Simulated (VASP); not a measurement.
## Si16H7O: single point with PBEsol

System: Si16H7O, a slab with vacuum.

```
CELL_PARAMETERS angstrom
7.67918 0.00000 0.00000
3.83959 6.65036 0.00000
0.00000 0.00000 17.86876
ATOMIC_POSITIONS crystal
H 0.16667 0.16667 0.05596
H 0.66667 0.16667 0.05596
H 0.16667 0.66667 0.05596
H 0.66667 0.66667 0.05596
H 0.46192 0.98815 0.44005
H 0.96126 0.50423 0.43677
H 0.54017 0.56816 0.44598
Si 0.16667 0.16667 0.13991
Si 0.66667 0.16667 0.13991
Si 0.16667 0.66667 0.13991
Si 0.66667 0.66667 0.13991
Si 0.83383 0.33039 0.18111
Si 0.34188 0.33058 0.18468
Si 0.83737 0.82964 0.18538
Si 0.32571 0.83567 0.18120
Si 0.84329 0.33985 0.31219
Si 0.32395 0.31460 0.31865
Si 0.81004 0.84104 0.31523
Si 0.31296 0.82492 0.31228
Si 0.98086 0.01419 0.35267
Si 0.48442 0.96960 0.35592
Si 0.99227 0.50812 0.35302
Si 0.52939 0.52975 0.36787
O 0.45120 0.36661 0.38094
```

```
Program             : VASP 6.6.1
Task                : single point
Functional          : PBEsol
Potentials or basis : VASP PAW PBE potentials, release 64 (H, Si, O)
Cutoff              : 520 eV
k mesh              : 2 × 2 × 1
Occupations         : fermi-dirac, width 0.02 eV
Spin                : collinear spin
Starting moments    : [0.0, 0.0, 0.0, 0.0, 0.0, 0.0, 0.0, 0.0, 0.0, 0.0, 0.0, 0.0, 0.0, 0.0, 0.0, 0.0, 0.0, 0.0, 0.0, 0.23, 0.0, 0.0, 0.0, 0.0] μB
```

- Largest force: 1.447 eV/Å
- Band gap on the k mesh: 0.62 eV (least direct gap 0.63 eV)
- Net moment: 1.00 μB per cell
- Site moments: H +0.00, +0.01, -0.00 (each value once); Si -0.00, +0.03, +0.02, +0.00, +0.23 (each value once); O +0.00 μB
- Valence electrons inside the program's atomic spheres: H 0.56, 0.55, 0.60 (each value once); Si 1.71, 1.72, 1.70, 1.69, 1.75, 1.66, 1.74, 1.76, 1.73 (each value once); O 5.16

Forces in eV/Å, atoms in the order of the input:
```
H    0.075  0.011 -0.116
H   -0.026 -0.013 -0.109
H   -0.136  0.003 -0.114
H    0.015  0.038 -0.145
H    0.171 -0.134 -0.083
H    0.240 -0.030 -0.086
H    0.747  0.557  1.108
Si   0.208  0.191  0.290
Si   0.200 -0.614  0.155
Si  -0.074 -0.380  0.222
Si  -0.135  0.056  0.292
Si   0.086  0.376  0.037
Si  -0.446  0.396  0.264
Si  -0.430  0.388 -0.520
Si   0.571 -0.288  0.064
Si  -0.785  0.013 -0.761
Si  -0.244 -0.814 -0.068
Si   0.835  0.040  0.046
Si  -0.790  0.121 -0.863
Si  -0.372 -0.613  0.136
Si   0.126  1.387  0.246
Si   0.606  0.321  0.672
Si  -0.316 -0.802 -0.295
O   -0.125 -0.209 -0.372
```

Levels at points of the mesh, in eV from the valence-band top:
Spin up:
```tsv
k point	band 36	band 37	band 38	band 39	band 40	band 41	band 42	band 43
(0.00, 0.00, 0.00)	-0.64	-0.22	-0.15	-0.03	1.10	1.36	1.62	1.94
(0.50, 0.00, 0.00)	-1.06	-0.96	-0.69	-0.02	1.68	2.07	2.37	2.62
(0.50, 0.50, 0.00)	-1.19	-0.80	-0.09	0.00	1.72	1.84	1.98	2.53
(0.00, 0.50, 0.00)	-1.16	-1.05	-0.73	0.00	1.77	2.09	2.33	2.54
```
Spin down:
```csv
k point,band 35,band 36,band 37,band 38,band 39,band 40,band 41,band 42
"(0.00, 0.00, 0.00)",-0.95,-0.61,-0.18,-0.01,0.62,1.19,1.45,1.65
"(0.50, 0.00, 0.00)",-1.56,-1.05,-0.94,-0.65,0.83,1.77,2.10,2.40
"(0.50, 0.50, 0.00)",-1.25,-1.18,-0.77,-0.06,0.82,1.78,1.90,2.01
"(0.00, 0.50, 0.00)",-1.54,-1.14,-1.03,-0.69,0.84,1.88,2.11,2.36
```

It took 47 min on 1 thread of Intel Xeon 8259CL (shared host), peak memory 1.5 GiB.

Caveat: the k points lie up to 0.47 Å⁻¹ apart; there is no dipole correction, which matters where the two faces differ; the PAW data sets were made with another functional, which shifts forces and pressure a little.
